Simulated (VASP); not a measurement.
# AlIn26As27 (a cell with a defect) in VASP: single point with PBE

Aim: the single point of AlIn26As27 (a cell with a defect) with PBE.

All numbers are computed with VASP 6.6.1; they aren't measurements. Logs are shortened: lines on timing, memory, paths and dates and some standing lists are left out, and cuts for length are marked.

### 1 The cell of the first run

The cell holds a defect, 54 atoms: a = 12.851 Å, b = 12.851 Å, c = 12.851 Å, α = 60.00°, β = 60.00°, γ = 60.00°.

### 2 Single point, PBE

The input, INCAR:

```
SYSTEM = AlIn26As27
  ALGO = Normal
  EDIFF = 1E-7
  ENCUT = 520
  GGA = PE
  ISIF = 2
  ISMEAR = -1
  LASPH = .TRUE.
  LCHARG = .FALSE.
  LREAL = Auto
  LUSENCCL = .FALSE.
  LWAVE = .FALSE.
  NBANDS = 271
  NELM = 100
  PREC = Accurate
  SIGMA = 0.01
```

The input, KPOINTS:

```
k-points
0
G
  2 2 2
  0 0 0
```

The input, POSCAR:

```
AlIn26As27
1.0
    0.0000000000      9.0870000000      9.0870000000
    9.0870000000      0.0000000000      9.0870000000
    9.0870000000      9.0870000000      0.0000000000
Al In As
1 26 27
Direct
    0.0000000000      0.0000000000      0.0000000000
    0.0002672888      0.0002672888      0.3306848971
    0.0002672888      0.0002672888      0.6687805253
    0.0002672888      0.3306848971      0.0002672888
    0.0006653801      0.3331115400      0.3331115400
    0.0002672888      0.3306848971      0.6687805253
    0.0002672888      0.6687805253      0.0002672888
    0.0002672888      0.6687805253      0.3306848971
    0.0000123660      0.6666625447      0.6666625447
    0.3306848971      0.0002672888      0.0002672888
    0.3331115400      0.0006653801      0.3331115400
    0.3306848971      0.0002672888      0.6687805253
    0.3331115400      0.3331115400      0.0006653801
    0.3331115400      0.3331115400      0.3331115400
    0.3334352804      0.3334352804      0.6665647196
    0.3306848971      0.6687805253      0.0002672888
    0.3334352804      0.6665647196      0.3334352804
    0.3334352804      0.6665647196      0.6665647196
    0.6687805253      0.0002672888      0.0002672888
    0.6687805253      0.0002672888      0.3306848971
    0.6666625447      0.0000123660      0.6666625447
    0.6687805253      0.3306848971      0.0002672888
    0.6665647196      0.3334352804      0.3334352804
    0.6665647196      0.3334352804      0.6665647196
    0.6666625447      0.6666625447      0.0000123660
    0.6665647196      0.6665647196      0.3334352804
    0.6666625447      0.6666625447      0.6666625447
    0.0787932457      0.0787932457      0.0787932457
    0.0827480487      0.0827480487      0.4172519513
    0.0787932457      0.0787932457      0.7636202630
    0.0827480487      0.4172519513      0.0827480487
    0.0827480487      0.4172519513      0.4172519513
    0.0833665248      0.4164842171      0.7500746291
    0.0787932457      0.7636202630      0.0787932457
    0.0833665248      0.7500746291      0.4164842171
    0.0833665248      0.7500746291      0.7500746291
    0.4172519513      0.0827480487      0.0827480487
    0.4172519513      0.0827480487      0.4172519513
    0.4164842171      0.0833665248      0.7500746291
    0.4172519513      0.4172519513      0.0827480487
    0.4165422622      0.4165422622      0.4165422622
    0.4165422622      0.4165422622      0.7503732133
    0.4164842171      0.7500746291      0.0833665248
    0.4165422622      0.7503732133      0.4165422622
    0.4164842171      0.7500746291      0.7500746291
    0.7636202630      0.0787932457      0.0787932457
    0.7500746291      0.0833665248      0.4164842171
    0.7500746291      0.0833665248      0.7500746291
    0.7500746291      0.4164842171      0.0833665248
    0.7503732133      0.4165422622      0.4165422622
    0.7500746291      0.4164842171      0.7500746291
    0.7500746291      0.7500746291      0.0833665248
    0.7500746291      0.7500746291      0.4164842171
    0.7500000000      0.7500000000      0.7500000000
```

Potentials or basis: VASP PAW PBE potentials, release 64 (Al, In_d, As).

On the command line:

```console
$ cat potpaw_PBE.64/Al/POTCAR potpaw_PBE.64/In_d/POTCAR potpaw_PBE.64/As/POTCAR > POTCAR
$ mpirun -np 1 vasp_std > vasp.out
```

OUTCAR:

```text
SYSTEM = AlIn26As27
   EDIFF = 1E-7
   ENCUT = 520
   GGA = PE
   ISIF = 2
   ISMEAR = -1
   LASPH = .TRUE.
   LREAL = Auto
   NELM = 100
   PREC = Accurate

 ion  position               nearest neighbor table
   1  0.000  0.000  0.000-  30 2.48  34 2.48  46 2.48  28 2.48
   2  0.000  0.000  0.331-  35 2.63  47 2.63  29 2.64  28 2.65
   3  0.000  0.000  0.669-  36 2.63  48 2.63  29 2.64  30 2.65
   4  0.000  0.331  0.000-  33 2.63  49 2.63  31 2.64  28 2.65
   5  0.001  0.333  0.333-  50 2.63  32 2.63  29 2.63  31 2.63
   6  0.000  0.331  0.669-  51 2.63  33 2.63  32 2.64  30 2.65
[... 46 lines left out ...]
  53  0.750  0.750  0.416-  26 2.62  27 2.63   8 2.63  20 2.63
  54  0.750  0.750  0.750-  27 2.62  21 2.62  25 2.62   9 2.62

  LATTYP: Found a face centered cubic cell.
 ALAT       =    18.1740000000

  Lattice vectors:

 A1 = (   0.0000000000,   9.0870000000,   9.0870000000)
 A2 = (   9.0870000000,   0.0000000000,   9.0870000000)
 A3 = (   9.0870000000,   9.0870000000,   0.0000000000)

Analysis of symmetry for initial positions (statically):
=====================================================================
 Subroutine PRICEL returns:
 Original cell was already a primitive cell.

 Routine SETGRP: Setting up the symmetry group for a
 face centered cubic supercell.

 Subroutine GETGRP returns: Found 24 space group operations
 (whereof 24 operations were pure point group operations)
 out of a pool of 48 trial point group operations.

The static configuration has the point symmetry T_d .

Analysis of symmetry for dynamics (positions and initial velocities):
=====================================================================
 Subroutine PRICEL returns:
 Original cell was already a primitive cell.

 Routine SETGRP: Setting up the symmetry group for a
 face centered cubic supercell.

 Subroutine GETGRP returns: Found 24 space group operations
 (whereof 24 operations were pure point group operations)
 out of a pool of 48 trial point group operations.

The dynamic configuration has the point symmetry T_d .

 Subroutine INISYM returns: Found 24 space group operations
 (whereof 24 operations are pure point group operations),
 and found     1 'primitive' translations

----------------------------------------------------------------------------------------

                                     Primitive cell

  volume of cell :    1500.6920

  direct lattice vectors                    reciprocal lattice vectors
     0.000000000  9.087000000  9.087000000    -0.055023660  0.055023660  0.055023660
     9.087000000  0.000000000  9.087000000     0.055023660 -0.055023660  0.055023660
     9.087000000  9.087000000  0.000000000     0.055023660  0.055023660 -0.055023660

  length of vectors
    12.850958641 12.850958641 12.850958641     0.095303775  0.095303775  0.095303775

  position of ions in fractional coordinates (direct lattice)
     0.000000000  0.000000000  0.000000000
     0.000267289  0.000267289  0.330684897
     0.000267289  0.000267289  0.668780525
     0.000267289  0.330684897  0.000267289
     0.000665380  0.333111540  0.333111540
     0.000267289  0.330684897  0.668780525
[... 46 lines left out ...]
     0.750074629  0.750074629  0.416484217
     0.750000000  0.750000000  0.750000000

  ion indices of the primitive-cell ions
   primitive index   ion index
                 1           1
                 2           2
                 3           3
                 4           4
                 5           5
                 6           6
[... 46 lines left out ...]
                53          53
                54          54

----------------------------------------------------------------------------------------

 KPOINTS: k-points

Automatic generation of k-mesh.
 Grid dimensions read from file:
 generate k-points for:    2    2    2

 Generating k-lattice:

  Cartesian coordinates                     Fractional coordinates (reciprocal lattice)
    -0.027511830  0.027511830  0.027511830     0.500000000  0.000000000  0.000000000
     0.027511830 -0.027511830  0.027511830     0.000000000  0.500000000  0.000000000
     0.027511830  0.027511830 -0.027511830     0.000000000  0.000000000  0.500000000

  Length of vectors
     0.047651888  0.047651888  0.047651888

  Shift w.r.t. Gamma in fractional coordinates (k-lattice)
     0.000000000  0.000000000  0.000000000

 Subroutine IBZKPT returns following result:
 ===========================================

 Found      3 irreducible k-points:

 Following reciprocal coordinates:
            Coordinates               Weight
  0.000000  0.000000  0.000000      1.000000
  0.500000  0.000000  0.000000      4.000000
  0.500000  0.500000  0.000000      3.000000
   k-points           NKPTS =      3   k-points in BZ     NKDIM =      3   number of bands    NBANDS=    271
   number of dos      NEDOS =    301   number of ions     NIONS =     54
   total plane-waves  NPLWV = 884736
   dimension x,y,z NGX =    96 NGY =   96 NGZ =   96
   dimension x,y,z NGXF=   192 NGYF=  192 NGZF=  192
   ions per type =               1  26  27
   NGX,Y,Z   is equivalent  to a cutoff of  12.42, 12.42, 12.42 a.u.
   NGXF,Y,Z  is equivalent  to a cutoff of  24.84, 24.84, 24.84 a.u.
 SYSTEM =  AlIn26As27
   PREC   = accura    normal or accurate (medium, high low for compatibility)
   ISTART =      0    job   : 0-new  1-cont  2-samecut
   ICHARG =      2    charge: 1-file 2-atom 10-const
   ISPIN  =      1    spin polarized calculation?
   LNONCOLLINEAR =      F non collinear calculations
   LSORBIT =      F    spin-orbit coupling
   LASPH  =      T    aspherical Exc in radial PAW
   ENCUT  =  520.0 eV  38.22 Ry    6.18 a.u.  23.89 23.89 23.89*2*pi/ulx,y,z
   NELM   =    100;   NELMIN=  2; NELMDL= -5     # of ELM steps
   EDIFF  = 0.1E-06   stopping-criterion for ELM
   LREAL  =      T    real-space projection
   EDIFFG = 0.1E-05   stopping-criterion for IOM
   NSW    =      0    number of steps for IOM
   IBRION =     -1    ionic relax: 0-MD 1-quasi-New 2-CG
   NFREE  =      0    steps in history (QN), initial steepest desc. (CG)
   ISIF   =      2    stress and relaxation
   ISYM   =      2    0-nonsym 1-usesym 2-fastsym
   POTIM  = 0.5000    time-step for ionic-motion
   TEBEG  =    0.0;   TEEND  =   0.0 temperature during run
   PSTRESS=    0.0 pullay stress
   NELECT =     476.0000    total number of electrons
   NUPDOWN=      -1.0000    fix difference up-down
   EMIN   =  10.00;   EMAX   =-10.00  energy-range for DOS
   EFERMI =   0.00;   METHOD = LEGACY
   ISMEAR =    -1;   SIGMA  =   0.01  broadening in eV -4-tet -1-fermi 0-gaus
   EFERMI_NEDOS =   21; number of points for ismear=-14 and -15
   IALGO  =     38    algorithm
   IMIX   =      4    mixing-type and parameters
     AMIX     =   0.40;   BMIX     =  1.00
     AMIX_MAG =   1.60;   BMIX_MAG =  1.00
  volume/ion in A,a.u.               =      27.79       187.54
  Fermi-wavevector in a.u.,A,eV,Ry     =   1.116469  2.109820 16.959700  1.246503
  Thomas-Fermi vector in A             =   2.253083
   LORBIT       =      0    0 simple, 1 ext, 2 COOP (PROOUT), +10 PAW based schemes
   GGA     = PE    functional components
   LHFCALC =     F    Hartree Fock is set to
   AEXX    =    0.0000 exact exchange contribution
   IVDW    =     0    specifies the selected vdW correction
   LEPSILON=     F    determine dielectric tensor
   LRPA    =     F    only Hartree local field effects (RPA)
 non-spin polarized calculation
  energy-cutoff  :      520.00
  volume of cell :     1500.69
 maximum number of plane-waves:     40533
 NGX is ok and might be reduce to    96

 number of electron     475.9999873 magnetization

 Free energy of the ion-electron system (eV)
  ---------------------------------------------------
  ext. energy  EPLUGINS =         0.00000000
  ---------------------------------------------------
  free energy    TOTEN  =      -208.69542527 eV

  energy without entropy =     -208.69065142  energy(sigma->0) =     -208.69303835

 E-fermi :   4.3796     XC(G=0):  -9.0370

 val. band max:        4.3726596765   @ k =   0.0000   0.0000   0.0000
 cond. band min:       5.3251592637   @ k =   0.5000   0.0000   0.0000
 fundamental gap:      0.9524995872
 Fermi energy:         4.3795910033

 k-point     1 :       0.0000    0.0000    0.0000
  band No.  band energies     occupation
      1     -10.1356      2.00000
      2     -10.1356      2.00000
      3     -10.1356      2.00000
      4     -10.1344      2.00000
      5     -10.1344      2.00000
      6     -10.1303      2.00000
[... 242 lines left out ...]
    249       6.2021      0.00000
    250       6.2021      0.00000

 k-point     2 :       0.5000    0.0000    0.0000
  band No.  band energies     occupation
      1     -10.1450      2.00000
      2     -10.1450      2.00000
      3     -10.1432      2.00000
      4     -10.1432      2.00000
      5     -10.1425      2.00000
      6     -10.1351      2.00000
[... 242 lines left out ...]
    249       6.6070      0.00000
    250       6.6377      0.00000

 k-point     3 :       0.5000    0.5000    0.0000
  band No.  band energies     occupation
      1     -10.1594      2.00000
      2     -10.1488      2.00000
      3     -10.1418      2.00000
      4     -10.1418      2.00000
      5     -10.1401      2.00000
      6     -10.1251      2.00000
[... 242 lines left out ...]
    249       6.6072      0.00000
    250       6.6072      0.00000
 [bands above 250 left out]

------------------------ aborting loop because EDIFF is reached ----------------------------------------

  FORCE on cell =-STRESS in cart. coord.  units (eV):
  Direction    XX          YY          ZZ          XY          YZ          ZX
  --------------------------------------------------------------------------------------
  -------------------------------------------------------------------------------------
  Total       29.6700149     29.6700149     29.6700149     -0.0000000      0.0000000     -0.0000000
  in kB       31.6764691     31.6764691     31.6764691     -0.0000000      0.0000000     -0.0000000
  external PRESSURE =      31.6764691 kB  Pullay stress =       0.0000000 kB

 VOLUME and BASIS-vectors are now :
 -----------------------------------------------------------------------------
  energy-cutoff  :      520.00
  volume of cell :     1500.69
      direct lattice vectors                 reciprocal lattice vectors
     0.000000000  9.087000000  9.087000000    -0.055023660  0.055023660  0.055023660
     9.087000000  0.000000000  9.087000000     0.055023660 -0.055023660  0.055023660
     9.087000000  9.087000000  0.000000000     0.055023660  0.055023660 -0.055023660

 POSITION                                       TOTAL-FORCE (eV/Angst)
 -----------------------------------------------------------------------------------
      0.00000      0.00000      0.00000         0.000000     -0.000000     -0.000000
      3.00736      3.00736      0.00486        -0.012975     -0.012975      0.000629
      6.07964      6.07964      0.00486         0.012975      0.012975      0.000629
      3.00736      0.00486      3.00736        -0.012975      0.000629     -0.012975
      6.05397      3.03303      3.03303         0.007039     -0.007039     -0.007039
      9.08214      6.07964      3.00736        -0.000629      0.012975     -0.012975
[... 46 lines left out ...]
     10.60052     10.60052     13.63186        -0.005909     -0.005909      0.002608
     13.63050     13.63050     13.63050         0.000000     -0.000000     -0.000000
 -----------------------------------------------------------------------------------
    total drift:                               -0.000005     -0.000005     -0.000007

  FREE ENERGIE OF THE ION-ELECTRON SYSTEM (eV)
  ---------------------------------------------------
  free  energy   TOTEN  =      -208.6954252741 eV

  energy  without entropy=     -208.6906514177  energy(sigma->0) =     -208.69303835
```

Wall time 3.6 min (1 × NVIDIA H100 80GB with 1 thread of AMD EPYC 7R13 (Zen 3), shared host); peak memory 2.6 GiB.

What came out:

```
Free energy            : -208.6954 eV
Pressure               : 3.2 GPa
Largest force          : 0.018 eV/Å
Band gap on the k mesh : zero (filled and empty bands touch)
```

Forces on the atoms (eV/Å):
```
Al   0.000  0.000  0.000
In  -0.013 -0.013  0.001
In   0.013  0.013  0.001
In  -0.013  0.001 -0.013
In   0.007 -0.007 -0.007
In  -0.001  0.013 -0.013
In   0.013  0.001  0.013
In  -0.001 -0.013  0.013
In   0.001 -0.001 -0.001
In   0.001 -0.013 -0.013
In  -0.007  0.007 -0.007
In   0.013 -0.001 -0.013
In  -0.007 -0.007  0.007
In   0.007  0.007  0.007
In   0.000  0.000 -0.015
In   0.013 -0.013 -0.001
In   0.000 -0.015  0.000
In   0.015  0.000  0.000
In   0.001  0.013  0.013
In  -0.013 -0.001  0.013
In  -0.001  0.001 -0.001
In  -0.013  0.013 -0.001
In  -0.015  0.000  0.000
In   0.000  0.015  0.000
In  -0.001 -0.001  0.001
In   0.000  0.000  0.015
In   0.001  0.001  0.001
As   0.002  0.002  0.002
As   0.000  0.000  0.013
As  -0.002 -0.002  0.002
As   0.000  0.013  0.000
As  -0.013  0.000  0.000
As  -0.006  0.006 -0.003
As  -0.002  0.002 -0.002
As  -0.006 -0.003  0.006
As   0.003  0.006  0.006
As   0.013  0.000  0.000
As   0.000 -0.013  0.000
As   0.006 -0.006 -0.003
As   0.000  0.000 -0.013
As  -0.007 -0.007 -0.007
As   0.007  0.007 -0.007
As   0.006 -0.003 -0.006
As   0.007 -0.007  0.007
As   0.003 -0.006 -0.006
As   0.002 -0.002 -0.002
As  -0.003 -0.006  0.006
As   0.006  0.003  0.006
As  -0.003  0.006 -0.006
As  -0.007  0.007  0.007
As  -0.006  0.003 -0.006
As   0.006  0.006  0.003
As  -0.006 -0.006  0.003
As   0.000  0.000  0.000
```

Caveat: spin-orbit coupling is left out, which moves the levels of the heavy elements.

The gap in the log of VASP goes by the Fermi energy; the results here count the filled bands.